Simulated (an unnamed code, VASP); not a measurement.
# Os3Au in VASP and in the unnamed code

```
CELL_PARAMETERS angstrom
5.44502 0.00000 0.00000
-2.72251 4.71553 0.00000
0.00000 0.00000 2.56023
ATOMIC_POSITIONS crystal
Os 0.50000 0.00000 0.00000
Os 0.00000 0.50000 0.00000
Os 0.50000 0.50000 0.00000
Au 0.00000 0.00000 0.00000
```

Alike in both runs: functional PBE; k mesh 4 × 4 × 7; occupations gaussian, width 0.2 eV; no spin polarisation.

The unnamed code relaxed the structure, and its values are those at the end. VASP's run is a single point on that final structure, the one shown.

```csv
,VASP,unnamed code
version,VASP 6.6.1,unnamed code
potentials or method,"VASP PAW PBE potentials, release 64 (Os, Au)","scalar-relativistic, plane waves, PAW"
plane-wave cutoff (eV),600,420
valence electrons in the cell,35,67
```

|  | VASP | unnamed code | unnamed code less VASP |
| --- | --- | --- | --- |
| gap on the k mesh at the Fermi level (eV) | none | none | - |
| pressure (GPa) | -0.2 | 0.1 | +0.31 |

A gap of «none» marks a metal or a gap that the smearing closes. With one functional, cell and mesh, what is left measures potentials, basis and numerics. VASP's potentials hold 35 valence electrons a cell and the unnamed code's 67, so a difference there can come from the potentials and not from the codes.

Spin-orbit coupling is off throughout.

Time and hardware:

- unnamed code: 15 s of wall time on 1 thread of an Arm Neoverse V2, started by `dft run input.yaml --threads 1 --pin off --max-ram 2560MiB --backend cpu --events-out ev --progress --plain --runs-dir out`.

Each time is that of a single run on a shared host, so it is rough. The unnamed code's time covers its whole relaxation, of 6 steps. The unnamed code was a development build. These times show the scale of the cost.
